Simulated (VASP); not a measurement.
**P: single point with r2SCAN**

The system is P.

```
P
1.0
     4.82690   -4.29037    0.00387
     4.82690    4.29037    0.00387
    -0.01913    0.00000    5.41817
P
8
Direct
  0.84455 0.84455 0.24978
  0.15545 0.15545 0.75022
  0.71471 0.71471 0.57254
  0.28529 0.28529 0.42746
  0.52011 0.77540 0.25076
  0.22460 0.47989 0.74924
  0.47989 0.22460 0.74924
  0.77540 0.52011 0.25076
```

This cell differs from its parent crystal: strain +0.000 along x and y, -0.025 along z.

```yaml
Program: VASP 6.6.1
Task: single point
Functional: r2SCAN
Potentials_or_basis: VASP PAW PBE potentials, release 64 (P)
Cutoff: 520 eV
k_mesh: 4 × 4 × 4
Occupations: gaussian, width 0.05 eV
Spin: no spin polarisation
```

```json
{"Pressure": "0.7 GPa", "Largest force": "0.875 eV/Å", "Band gap on the k mesh": "3.39 eV (least direct gap 3.71 eV)"}
```

Forces on the atoms (eV/Å):
```
P   -0.049  0.000 -0.284
P    0.049  0.000  0.284
P    0.002  0.000  0.875
P   -0.002  0.000 -0.875
P    0.024 -0.051 -0.283
P   -0.024 -0.051  0.283
P   -0.024  0.051  0.283
P    0.024  0.051 -0.283
```

Stress tensor (GPa, compression positive):
```
-0.09  0.00  0.02
 0.00 -0.13  0.00
 0.02  0.00  2.46
```

Levels at points of the mesh, in eV from the valence-band top:
```tsv
k point	band 16	band 17	band 18	band 19	band 20	band 21	band 22	band 23	band 24	band 25
(0.00, 0.00, 0.00)	-0.74	-0.55	-0.52	-0.36	-0.32	3.39	3.90	4.17	4.18	5.13
(0.50, 0.00, 0.00)	-0.92	-0.56	-0.46	-0.35	-0.27	3.90	4.03	4.30	4.39	4.87
(0.50, 0.50, 0.00)	-1.04	-0.65	-0.54	-0.26	-0.19	3.60	4.08	4.11	4.13	4.14
(0.00, 0.00, 0.50)	-0.97	-0.77	-0.62	-0.35	-0.19	4.50	4.57	4.71	4.98	5.12
(0.50, 0.00, 0.50)	-0.78	-0.64	-0.34	-0.26	0.00	3.77	4.04	4.46	4.51	5.00
(0.50, 0.50, 0.50)	-0.83	-0.63	-0.46	-0.45	-0.43	3.94	3.95	4.12	4.39	4.68
```

Run time: 5 min on 1 thread of AMD EPYC 9R45 96-Core Processor (Zen 5), with other jobs on the host, peak memory 0.34 GiB.

Caveat: the cell differs from its parent crystal (strain +0.000 along x and y, -0.025 along z); the PAW data sets were made with another functional, which shifts forces and pressure a little. A k mesh can miss the band edges.
